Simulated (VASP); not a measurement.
Crystal: K.

```
CELL_PARAMETERS angstrom
-2.61800 2.61800 2.61800
2.61800 -2.61800 2.61800
2.61800 2.61800 -2.61800
ATOMIC_POSITIONS crystal
K 0.00000 0.00000 0.00000
```

- Program: VASP 6.6.1
- Task: relaxation of cell and atoms
- Functional: LDA
- Potentials or basis: VASP PAW LDA potentials, release 64 (K_sv)
- Cutoff: 500 eV
- k mesh: 10 × 10 × 10
- Occupations: gaussian, width 0.1 eV
- Spin: no spin polarisation

At the start: pressure -0.4 GPa; volume 71.77 Å³/atom.

Problem. Where does the relaxation end?

Solution. Over 4 steps the energy falls by 11.0 meV/atom and the volume is 64.03 Å³/atom (-10.8 %); space group Im-3m (No. 229, to 0.1 Å) before and after.

The path:
```tsv
step	energy change (eV)	largest force (eV/Å)	pressure (GPa)	volume (Å³)
1	0.0000	0.0000	-0.42	71.77
2	-0.0045	0.0000	-0.34	69.85
3	-0.0110	0.0000	-0.02	64.29
4	-0.0110	0.0000	0.00	64.03
```

Final structure:
```cif
data_structure
_symmetry_space_group_name_H-M 'P 1'
_symmetry_Int_Tables_number 1
_cell_length_a 4.3652
_cell_length_b 4.3652
_cell_length_c 4.3652
_cell_angle_alpha 109.471
_cell_angle_beta 109.471
_cell_angle_gamma 109.471
_cell_volume 64.03
loop_
_atom_site_label
_atom_site_type_symbol
_atom_site_fract_x
_atom_site_fract_y
_atom_site_fract_z
_atom_site_occupancy
K1 K 0.00000 0.00000 0.00000 1
```

The LDA cell relaxation behind this needed 74 s on one MPI rank of Intel Xeon 8481C. Command: `mpirun -np 1 vasp_std > vasp.out`. The host was shared with other jobs, which can slow a run.
